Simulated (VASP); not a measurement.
Input of a VASP 6.6.1 run:

The input INCAR:

```
SYSTEM = Li
PREC = Accurate
ENCUT = 750
EDIFF = 1E-6
ISMEAR = -1
SIGMA = 0.1
LREAL = .False.
LASPH = .True.
NELM = 120
ALGO = Normal
ISIF = 2
LWAVE = .False.
LCHARG = .True.
GGA = PS
LELF = .True.
LVHAR = .True.
NBANDS = 10
GGA_COMPAT = .False.
```

The input KPOINTS:

```
Automatic mesh
0
Gamma
  8 8 5
  0 0 0
```

POSCAR

```
Li
1.0
    2.5618791272      0.0000000000      0.0000000000
   -1.2809395636      2.2186524056      0.0000000000
    0.0000000000      0.0000000000      4.0299006196
Li
2
Direct
    0.3333333333      0.6666666667      0.2500000000
    0.6666666667      0.3333333333      0.7500000000
```

Potentials or basis: VASP PAW PBE potentials, release 64 (Li_sv).

The run is started by

```bash
$ cat potpaw_PBE.64/Li_sv/POTCAR > POTCAR
$ mpirun -np 1 vasp_std > vasp.out
```

Q: Estimate the band gap on the k mesh.

A: Zero (bands 3 and 4 overlap by 3.90 eV).

Q: Estimate the pressure.

A: 19.6 GPa.

Caveat: the cell stands under pressure; the PAW data sets were made with another functional, which shifts forces and pressure a little.

Run time: the PBEsol single point behind this (2 atoms in its input) took 7.3 s (wall time) on one MPI rank of Intel Xeon (Emerald Rapids). The host was shared, so the time is rough.
